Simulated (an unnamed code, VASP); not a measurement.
## One calculation of Ta5C, two programs

```
Ta C
1.0
     2.96029    0.00000    0.00000
    -1.48015    2.56369    0.00000
     0.00000    0.00000   13.03513
Ta C
5 1
Cartesian
  0.0000 1.7091 7.9549
  0.0000 0.0000 10.5106
  0.0000 1.7091 0.0000
  0.0000 0.0000 2.5246
  0.0000 1.7091 5.0802
  0.0000 0.0000 6.5176
```

Change from the starting cell: species swapped into the TmMg5 type (P3m1, No. 156).

Alike in both runs: functional PBE; k mesh 6 × 6 × 2; occupations gaussian, width 0.1 eV; no spin polarisation.

The unnamed code relaxed the structure, and its values are those at the end. VASP's run is a single point on that final structure, the one shown.

```csv
,VASP,unnamed code
version,VASP 6.6.1,unnamed code
potentials or method,"VASP PAW PBE potentials, release 64 (Ta_pv, C)","scalar-relativistic, plane waves, PAW"
plane-wave cutoff (eV),520,420
valence electrons in the cell,59,69
```

|  | VASP | unnamed code | unnamed code less VASP |
| --- | --- | --- | --- |
| gap on the k mesh at the Fermi level (eV) | none | none | - |
| pressure (GPa) | 0.1 | 0.0 | -0.17 |
| rms of the force components (eV/Å) | 0.009 | 0.004 | -0.0047 |

A gap of «none» marks a metal or a gap that the smearing closes. VASP's potentials hold 59 valence electrons a cell and the unnamed code's 69, so a difference there can come from the potentials and not from the codes.

The k mesh is coarse, so the values compare programs but aren't converged. Spin-orbit coupling is off throughout.

Run times:

|  | unnamed code | VASP |
| --- | --- | --- |
| wall time | 39 s | not given |
| run on | 1 thread | 1 core |
| processor | Intel Xeon at 2.5 GHz (Skylake/Cascade Lake) | Intel Xeon Platinum 8488C (Sapphire Rapids) |
| launch command | `dft run input.yaml --threads 1 --pin off --max-ram 2560MiB --backend cpu --events-out ev --progress --plain --runs-dir out` | `mpirun -np 1 vasp_std > vasp.out` |

Each run was timed once on a host shared with other jobs, which can slow it. The unnamed code's time covers its whole relaxation, of 4 steps. The unnamed code was a development build. These times show the scale of the cost.
